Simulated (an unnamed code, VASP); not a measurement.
# One calculation of TlCl, two programs

INCAR

```
SYSTEM = TlCl
ALGO = Normal
EDIFF = 1E-7
EDIFFG = -0.01
ENCUT = 500
GGA = CA
GGA_COMPAT = .FALSE.
IBRION = 2
ISIF = 3
ISMEAR = -1
LASPH = .TRUE.
LCHARG = .FALSE.
LREAL = .FALSE.
LWAVE = .FALSE.
NELM = 120
NELMIN = 4
NSW = 60
PREC = Accurate
SIGMA = 0.05
```

Contents of KPOINTS:

```
k-points
0
G
  7 7 7
  0 0 0
```

Contents of POSCAR:

```
TlCl
1.0
    3.8340000000      0.0000000000      0.0000000000
    0.0000000000      3.8340000000      0.0000000000
    0.0000000000      0.0000000000      3.8340000000
Tl Cl
1 1
Direct
    0.0000000000      0.0000000000      0.0000000000
    0.5000000000      0.5000000000      0.5000000000
```

File input.yaml:

```yaml
crystal:
  lattice:
    - [3.834, 0.0, 0.0]
    - [0.0, 3.834, 0.0]
    - [0.0, 0.0, 3.834]
  atoms:
    - { symbol: Tl, position: [0.0, 0.0, 0.0] }
    - { symbol: Cl, position: [0.5, 0.5, 0.5] }
hamiltonian:
  xc: lda
  pseudopotentials: { kind: paw }
kpoints:
  mp_grid: { grid: [7, 7, 7] }
scf:
  occupations: { method: fermi_dirac, width: 0.05 }
output:
  forces: true
  stress: true
relax:
  f_tol: 0.01
  max_steps: 40
  cell: { stress_tol: 0.05 }
```

Alike in both runs: task relaxation of cell and atoms; functional LDA; k mesh 7 × 7 × 7; occupations fermi-dirac, width 0.05 eV; no spin polarisation.

```csv
,VASP,unnamed code
version,VASP 6.6.1,unnamed code
potentials or method,"VASP PAW LDA potentials, release 64 (Tl_d, Cl)",unnamed-code PAW
plane-wave cutoff (eV),500,420
valence electrons in the cell,20,20
```

|  | VASP | unnamed code | unnamed code less VASP |
| --- | --- | --- | --- |
| relaxed volume (Å³/atom) | 25.25 | 25.20 | -0.052 |
| relaxed cell length with the largest relative difference (Å) | 3.696 | 3.694 | -0.0025 |

LDA's correlation is that of Perdew and Zunger in VASP and of Perdew and Wang (1992) in the unnamed code.

Neither program's run includes spin-orbit coupling. Noted on the unnamed code's run: odd divisions of the mesh miss points on the zone boundary, where band edges often lie, so the gap on the mesh can be too wide; the plane-wave basis is chosen anew once the cell has moved, so the energies of steps on either side of that aren't comparable.

Run times:

|  | VASP | unnamed code |
| --- | --- | --- |
| wall time | not given | 2 s |
| run on | 1 core | 2 threads |
| processor | Intel Xeon 6975P-C (Granite Rapids) | Arm Neoverse V2 |
| launch command | `mpirun -np 1 vasp_std > vasp.out` | `dft run input.yaml --threads 2 --pin off --max-ram 5632MiB --backend cpu --events-out ev --progress --plain --runs-dir out` |

Each run was timed once on a shared host, so it is rough. The unnamed code's time covers its whole relaxation, of 5 steps. The unnamed code was a development build. These times show the scale of the cost.
